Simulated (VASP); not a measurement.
# Be3ZnSe4 (P-4m2) in VASP: a series of runs, part 3 of 3

VASP 6.6.1.

## (5) Relaxation of cell and atoms, PBE

This run uses another cell than the first one, of 17.77 Å³/atom.

The input, INCAR:

```
PREC = Accurate
ENCUT = 600
EDIFF = 1E-7
ISMEAR = 0
SIGMA = 0.15
LREAL = F
LASPH = T
NELM = 120
ALGO = Normal
ISIF = 3
LWAVE = F
LCHARG = F
GGA = PE
IBRION = 2
NSW = 36
EDIFFG = -0.08
GGA_COMPAT = F
NELMIN = 4
```

The input, KPOINTS:

```
regular mesh
0
Gamma
  3 3 2
```

The input, POSCAR:

```
Be3ZnSe4
1.0
    3.6900000000      0.0000000000      0.0000000000
    0.0000000000      3.6900000000      0.0000000000
    0.0000000000      0.0000000000     10.4400000000
Be Zn Se
3 1 4
Direct
    0.5000000000      0.5000000000      0.7500000000
    0.0000000000      0.0000000000      0.5000000000
    0.5000000000      0.5000000000      0.2500000000
    0.0000000000      0.0000000000      0.0000000000
    0.0000000000      0.5000000000      0.8650000000
    0.5000000000      0.0000000000      0.6250000000
    0.5000000000      0.0000000000      0.1350000000
    0.0000000000      0.5000000000      0.3750000000
```

Potentials or basis: VASP PAW PBE potentials, release 64 (Be, Zn, Se).

Started as:

```bash
cat potpaw_PBE.64/Be/POTCAR potpaw_PBE.64/Zn/POTCAR potpaw_PBE.64/Se/POTCAR > POTCAR
mpirun -np 1 vasp_std > vasp.out
```

OUTCAR:

```text
PREC = Accurate
   ENCUT = 600
   EDIFF = 1E-7
   ISMEAR = 0
   LREAL = F
   LASPH = T
   NELM = 120
   ISIF = 3
   GGA = PE
   IBRION = 2
   NSW = 36
   EDIFFG = -0.08
   NELMIN = 4

 ion  position               nearest neighbor table
   1  0.500  0.500  0.750-   5 2.20   5 2.20   6 2.26   6 2.26
   2  0.000  0.000  0.500-   6 2.26   8 2.26   8 2.26   6 2.26
   3  0.500  0.500  0.250-   7 2.20   7 2.20   8 2.26   8 2.26
   4  0.000  0.000  0.000-   5 2.32   7 2.32   5 2.32   7 2.32
   5  0.000  0.500  0.865-   1 2.20   1 2.20   4 2.32   4 2.32
   6  0.500  0.000  0.625-   1 2.26   2 2.26   1 2.26   2 2.26
   7  0.500  0.000  0.135-   3 2.20   3 2.20   4 2.32   4 2.32
   8  0.000  0.500  0.375-   2 2.26   3 2.26   2 2.26   3 2.26

  LATTYP: Found a simple tetragonal cell.
 ALAT       =     3.6900000000
 C/A-ratio  =     2.8292682927

  Lattice vectors:

 A1 = (   3.6900000000,   0.0000000000,   0.0000000000)
 A2 = (   0.0000000000,   3.6900000000,   0.0000000000)
 A3 = (   0.0000000000,   0.0000000000,  10.4400000000)

Analysis of symmetry for initial positions (statically):
=====================================================================
 Subroutine PRICEL returns:
 Original cell was already a primitive cell.

 Routine SETGRP: Setting up the symmetry group for a
 simple tetragonal supercell.

 Subroutine GETGRP returns: Found  8 space group operations
 (whereof  8 operations were pure point group operations)
 out of a pool of 16 trial point group operations.

The static configuration has the point symmetry D_2d.

Analysis of symmetry for dynamics (positions and initial velocities):
=====================================================================
 Subroutine PRICEL returns:
 Original cell was already a primitive cell.

 Routine SETGRP: Setting up the symmetry group for a
 simple tetragonal supercell.

 Subroutine GETGRP returns: Found  8 space group operations
 (whereof  8 operations were pure point group operations)
 out of a pool of 16 trial point group operations.

The dynamic configuration has the point symmetry D_2d.

 Subroutine INISYM returns: Found  8 space group operations
 (whereof  8 operations are pure point group operations),
 and found     1 'primitive' translations

----------------------------------------------------------------------------------------

                                     Primitive cell

  volume of cell :     142.1521

  direct lattice vectors                    reciprocal lattice vectors
     3.690000000  0.000000000  0.000000000     0.271002710  0.000000000  0.000000000
     0.000000000  3.690000000  0.000000000     0.000000000  0.271002710  0.000000000
     0.000000000  0.000000000 10.440000000     0.000000000  0.000000000  0.095785441

  length of vectors
     3.690000000  3.690000000 10.440000000     0.271002710  0.271002710  0.095785441

  position of ions in fractional coordinates (direct lattice)
     0.500000000  0.500000000  0.750000000
     0.000000000  0.000000000  0.500000000
     0.500000000  0.500000000  0.250000000
     0.000000000  0.000000000  0.000000000
     0.000000000  0.500000000  0.865000000
     0.500000000  0.000000000  0.625000000
     0.500000000  0.000000000  0.135000000
     0.000000000  0.500000000  0.375000000

  ion indices of the primitive-cell ions
   primitive index   ion index
                 1           1
                 2           2
                 3           3
                 4           4
                 5           5
                 6           6
                 7           7
                 8           8

----------------------------------------------------------------------------------------

 KPOINTS: regular mesh

Automatic generation of k-mesh.
 Grid dimensions read from file:
 generate k-points for:    3    3    2

 Generating k-lattice:

  Cartesian coordinates                     Fractional coordinates (reciprocal lattice)
     0.090334237  0.000000000  0.000000000     0.333333333  0.000000000  0.000000000
     0.000000000  0.090334237  0.000000000     0.000000000  0.333333333  0.000000000
     0.000000000  0.000000000  0.047892720     0.000000000  0.000000000  0.500000000

  Length of vectors
     0.090334237  0.090334237  0.047892720

  Shift w.r.t. Gamma in fractional coordinates (k-lattice)
     0.000000000  0.000000000  0.000000000

 Subroutine IBZKPT returns following result:
 ===========================================

 Found      6 irreducible k-points:

 Following reciprocal coordinates:
            Coordinates               Weight
  0.000000  0.000000  0.000000      1.000000
  0.333333  0.000000  0.000000      4.000000
  0.333333  0.333333  0.000000      4.000000
  0.000000  0.000000  0.500000      1.000000
  0.333333  0.000000  0.500000      4.000000
  0.333333  0.333333  0.500000      4.000000
   k-points           NKPTS =      6   k-points in BZ     NKDIM =      6   number of bands    NBANDS=     26
   number of dos      NEDOS =    301   number of ions     NIONS =      8
   total plane-waves  NPLWV =  75600
   dimension x,y,z NGX =    30 NGY =   30 NGZ =   84
   dimension x,y,z NGXF=    60 NGYF=   60 NGZF=  168
   ions per type =               3   1   4
   NGX,Y,Z   is equivalent  to a cutoff of  13.52, 13.52, 13.38 a.u.
   NGXF,Y,Z  is equivalent  to a cutoff of  27.03, 27.03, 26.75 a.u.
 SYSTEM =  unknown system
   PREC   = accura    normal or accurate (medium, high low for compatibility)
   ISTART =      0    job   : 0-new  1-cont  2-samecut
   ICHARG =      2    charge: 1-file 2-atom 10-const
   ISPIN  =      1    spin polarized calculation?
   LNONCOLLINEAR =      F non collinear calculations
   LSORBIT =      F    spin-orbit coupling
   LASPH  =      T    aspherical Exc in radial PAW
   ENCUT  =  600.0 eV  44.10 Ry    6.64 a.u.   7.37  7.37 20.85*2*pi/ulx,y,z
   NELM   =    120;   NELMIN=  4; NELMDL= -5     # of ELM steps
   EDIFF  = 0.1E-06   stopping-criterion for ELM
   LREAL  =      F    real-space projection
   EDIFFG = -.8E-01   stopping-criterion for IOM
   NSW    =     36    number of steps for IOM
   IBRION =      2    ionic relax: 0-MD 1-quasi-New 2-CG
   NFREE  =      1    steps in history (QN), initial steepest desc. (CG)
   ISIF   =      3    stress and relaxation
   ISYM   =      2    0-nonsym 1-usesym 2-fastsym
   POTIM  = 0.5000    time-step for ionic-motion
   TEBEG  =    0.0;   TEEND  =   0.0 temperature during run
   PSTRESS=    0.0 pullay stress
   NELECT =      42.0000    total number of electrons
   NUPDOWN=      -1.0000    fix difference up-down
   EMIN   =  10.00;   EMAX   =-10.00  energy-range for DOS
   EFERMI =   0.00;   METHOD = LEGACY
   ISMEAR =     0;   SIGMA  =   0.15  broadening in eV -4-tet -1-fermi 0-gaus
   EFERMI_NEDOS =   21; number of points for ismear=-14 and -15
   IALGO  =     38    algorithm
   IMIX   =      4    mixing-type and parameters
     AMIX     =   0.40;   BMIX     =  1.00
     AMIX_MAG =   1.60;   BMIX_MAG =  1.00
  volume/ion in A,a.u.               =      17.77       119.91
  Fermi-wavevector in a.u.,A,eV,Ry     =   1.090369  2.060499 16.176030  1.188905
  Thomas-Fermi vector in A             =   2.226592
   LORBIT       =      0    0 simple, 1 ext, 2 COOP (PROOUT), +10 PAW based schemes
   GGA     = PE    functional components
   LHFCALC =     F    Hartree Fock is set to
   AEXX    =    0.0000 exact exchange contribution
   IVDW    =     0    specifies the selected vdW correction
   LEPSILON=     F    determine dielectric tensor
   LRPA    =     F    only Hartree local field effects (RPA)
 conjugate gradient relaxation of ions
 non-spin polarized calculation
 Gauss-broadening in eV      SIGMA  =   0.15
  energy-cutoff  :      600.00
  volume of cell :      142.15
 maximum number of plane-waves:      4801
 NGX is ok and might be reduce to    30

--------------------------------------- Ionic step        1  -------------------------------------------

 number of electron      42.0000001 magnetization

 Free energy of the ion-electron system (eV)
  ---------------------------------------------------
  ext. energy  EPLUGINS =         0.00000000
  ---------------------------------------------------
  free energy    TOTEN  =       -31.73334771 eV

  energy without entropy =      -31.73334771  energy(sigma->0) =      -31.73334771

------------------------ aborting loop because EDIFF is reached ----------------------------------------

  FORCE on cell =-STRESS in cart. coord.  units (eV):
  Direction    XX          YY          ZZ          XY          YZ          ZX
  --------------------------------------------------------------------------------------
  -------------------------------------------------------------------------------------
  Total        5.8475981      5.8475981      4.2505068      0.0000000     -0.0000000      0.0000000
  in kB       65.9075045     65.9075045     47.9068996      0.0000000     -0.0000000      0.0000000
  external PRESSURE =      59.9073028 kB  Pullay stress =       0.0000000 kB
[... 237 lines left out ...]
  energy  without entropy=      -32.1043557002  energy(sigma->0) =      -32.10435570

--------------------------------------- Ionic step        7  -------------------------------------------

 number of electron      42.0000011 magnetization

 Free energy of the ion-electron system (eV)
  ---------------------------------------------------
  ext. energy  EPLUGINS =         0.00000000
  ---------------------------------------------------
  free energy    TOTEN  =       -32.10466852 eV

  energy without entropy =      -32.10466852  energy(sigma->0) =      -32.10466852

 E-fermi :   3.3382     XC(G=0):  -9.2699

 val. band max:        2.6334380413   @ k =   0.0000   0.0000   0.0000
 cond. band min:       5.1724311953   @ k =   0.0000   0.0000   0.0000
 fundamental gap:      2.5389931539
 Fermi energy:         3.3381661090

 k-point     1 :       0.0000    0.0000    0.0000
  band No.  band energies     occupation
      1     -10.8725      2.00000
      2     -10.2876      2.00000
      3     -10.0538      2.00000
      4      -9.2531      2.00000
      5      -3.7301      2.00000
      6      -3.7258      2.00000
[... 198 lines left out ...]
  FREE ENERGIE OF THE ION-ELECTRON SYSTEM (eV)
  ---------------------------------------------------
  free  energy   TOTEN  =       -32.1046685235 eV

  energy  without entropy=      -32.1046685235  energy(sigma->0) =      -32.10466852

 reached required accuracy - stopping structural energy minimisation
```

Wall time 4.9 min (1 thread of Intel Xeon (Emerald Rapids), shared host); peak memory 0.28 GiB.

Results:

| Property | Result |
| --- | --- |
| Free energy | -32.1047 eV |
| Relaxed volume | 19.05 Å³/atom |
| Relaxed cell | a = 3.813 Å, b = 3.813 Å, c = 10.483 Å, α = 90.00°, β = 90.00°, γ = 90.00° |
| Space group after relaxing (to 0.1 Å) | P-4m2 (No. 115) |
| Energy gained by relaxing | 46.4 meV/atom |
| Ionic steps | 7 |
| Pressure after relaxing | -0.3 GPa |
| Largest force after relaxing | 0.043 eV/Å |
| Band gap on the k mesh | 2.54 eV |

Forces on the atoms (eV/Å):
```
Be   0.000  0.000 -0.014
Be   0.000  0.000  0.000
Be   0.000  0.000  0.014
Zn   0.000  0.000  0.000
Se   0.000  0.000  0.034
Se   0.000  0.000 -0.043
Se   0.000  0.000 -0.034
Se   0.000  0.000  0.043
```

Stress tensor (GPa, compression positive):
```
-0.49  0.00  0.00
 0.00 -0.49  0.00
 0.00  0.00 -0.02
```

Step by step:
| step | energy change (eV) | largest force (eV/Å) | pressure (GPa) | volume (Å³) |
| --- | --- | --- | --- | --- |
| 1 | 0.0000 | 1.0660 | 5.99 | 142.15 |
| 2 | -0.2617 | 0.4481 | -1.66 | 156.26 |
| 3 | -0.2687 | 0.4574 | -0.72 | 154.11 |
| 4 | -0.3088 | 0.3662 | -0.46 | 153.25 |
| 5 | -0.3593 | 0.2684 | 0.47 | 150.70 |
| 6 | -0.3710 | 0.0803 | -0.20 | 152.11 |
| 7 | -0.3713 | 0.0432 | -0.33 | 152.39 |

Final structure:
```yaml
crystal:
  lattice:
    - [3.81273, 0.00000, 0.00000]
    - [0.00000, 3.81273, 0.00000]
    - [0.00000, 0.00000, 10.48288]
  atoms:
    - { symbol: Be, position: [0.50000, 0.50000, 0.73719] }
    - { symbol: Be, position: [0.00000, 0.00000, 0.50000] }
    - { symbol: Be, position: [0.50000, 0.50000, 0.26281] }
    - { symbol: Zn, position: [0.00000, 0.00000, 0.00000] }
    - { symbol: Se, position: [0.00000, 0.50000, 0.85277] }
    - { symbol: Se, position: [0.50000, 0.00000, 0.61868] }
    - { symbol: Se, position: [0.50000, 0.00000, 0.14723] }
    - { symbol: Se, position: [0.00000, 0.50000, 0.38132] }
```

Caveat: the k points lie up to 0.55 Å⁻¹ apart in the final cell; the relaxation stopped at a loose force limit of 0.08 eV/Å, so its end isn't a converged minimum.

## (6) Summary

```tsv
task	cell	k mesh	smearing	gap on the mesh (eV)	pressure (GPa)	largest force (eV/Å)
single point	a = 3.796, b = 3.796, c = 10.478 Å, 8 atoms, atomic positions A	3 × 3 × 2	gaussian 0.15 eV	2.52	0.4	0.08
single point	a = 3.796, b = 3.796, c = 10.478 Å, 8 atoms, atomic positions A	4 × 4 × 2	gaussian 0.1 eV	2.53	0.0	0.01
single point	a = 3.747, b = 3.747, c = 10.716 Å, 8 atoms, atomic positions B	4 × 4 × 2	gaussian 0.1 eV	2.59	0.3	0.05
relaxation of cell and atoms	relaxed from a = 3.690, b = 3.690, c = 10.440 Å, 8 atoms, atomic positions C	3 × 3 × 2	gaussian 0.15 eV	2.54	-0.3	0.04
```

Alike in all rows: level PBE; potentials or basis VASP PAW PBE potentials, release 64 (Be, Zn, Se); no spin polarisation; cutoff (eV) 600.

Caveats: some runs use coarse meshes; the relaxation stopped at a loose force limit of 0.08 eV/Å, so its end isn't a converged minimum (at least some runs).

Total energies depend on the potentials used, so only differences within one code and one set of settings carry meaning.
